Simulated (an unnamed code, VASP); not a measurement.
**GaP in VASP and in the unnamed code**

File INCAR:

```
SYSTEM = GaP
PREC = Accurate
ENCUT = 500
EDIFF = 1E-6
ISMEAR = 0
SIGMA = 0.05
LREAL = .False.
LASPH = .True.
NELM = 120
ALGO = Normal
ISIF = 2
LWAVE = .False.
LCHARG = .True.
GGA = PE
LELF = .True.
LVHAR = .True.
NBANDS = 46
GGA_COMPAT = .False.
```

KPOINTS

```
Automatic mesh
0
Gamma
  6 6 6
  0 0 0
```

POSCAR

```
GaP
1.0
    5.5050736220      0.0000000000      0.0000000000
    0.0000000000     -5.5050736220      0.0000000000
    0.0000000000      0.0000000000     -5.5050736220
Ga P
4 4
Direct
    0.0000000000      0.0000000000      0.0000000000
    0.5000000000      0.5000000000      0.0000000000
    0.5000000000      0.0000000000      0.5000000000
    0.0000000000      0.5000000000      0.5000000000
    0.7667801649      0.7332198351      0.7332198351
    0.2500000000      0.2500000000      0.7500000000
    0.2500000000      0.7500000000      0.2500000000
    0.7500000000      0.2500000000      0.2500000000
```

Input for the unnamed code:

```yaml
crystal:
  lattice:
    - [5.505073622, 0.0, 0.0]
    - [0.0, -5.505073622, 0.0]
    - [0.0, 0.0, -5.505073622]
  atoms:
    - { symbol: Ga, position: [0.0, 0.0, 0.0] }
    - { symbol: Ga, position: [0.5, 0.5, 0.0] }
    - { symbol: Ga, position: [0.5, 0.0, 0.5] }
    - { symbol: Ga, position: [0.0, 0.5, 0.5] }
    - { symbol: P, position: [0.7667801649, 0.7332198351, 0.7332198351] }
    - { symbol: P, position: [0.25, 0.25, 0.75] }
    - { symbol: P, position: [0.25, 0.75, 0.25] }
    - { symbol: P, position: [0.75, 0.25, 0.25] }
basis:
  ecutwfc: 420
kpoints:
  mp_grid: { grid: [6, 6, 6] }
hamiltonian:
  xc: pbe
scf:
  occupations: { method: gaussian, width: 0.05 }
output:
  forces: true
  stress: true
  eigenvalues: true
```

Alike in both runs: task single point; functional PBE; k mesh 6 × 6 × 6; occupations gaussian, width 0.05 eV; no spin polarisation.

|  | VASP | unnamed code |
| --- | --- | --- |
| version | VASP 6.6.1 | unnamed code |
| potentials or method | VASP PAW PBE potentials, release 64 (Ga_d, P), cutoff 500 eV | scalar-relativistic, plane waves, PAW |
| valence electrons in the cell | 72 | 72 |

The unnamed code gave:

```
gap on the k mesh at the Fermi level (eV)                     : 1.47
least direct gap on the mesh (eV)                             : 1.52
pressure (GPa)                                                : 0.3
traceless stress, the component that is largest in VASP (GPa) : 0.81
rms of the force components (eV/Å)                            : 0.550
```

Q: Which values does VASP return?

A: gap on the k mesh at the Fermi level (eV): 1.47; least direct gap on the mesh (eV): 1.51; pressure (GPa): 0.3; traceless stress, the component that is largest in VASP (GPa): 0.79; rms of the force components (eV/Å): 0.546.

Atom by atom the forces differ by 0.005 eV/Å (rms over components).

How long it took:

- unnamed code: 24 s of wall time on 1 thread of an Intel Xeon Platinum 8259CL (Skylake/Cascade Lake), started by `dft run input.yaml --threads 1 --pin off --max-ram 2560MiB --backend cpu --events-out ev --progress --plain --runs-dir out`.

Each run was timed once on a shared host, so it is rough. A run may also have computed things that aren't shown. The unnamed code was a development build. These times show the scale of the cost.
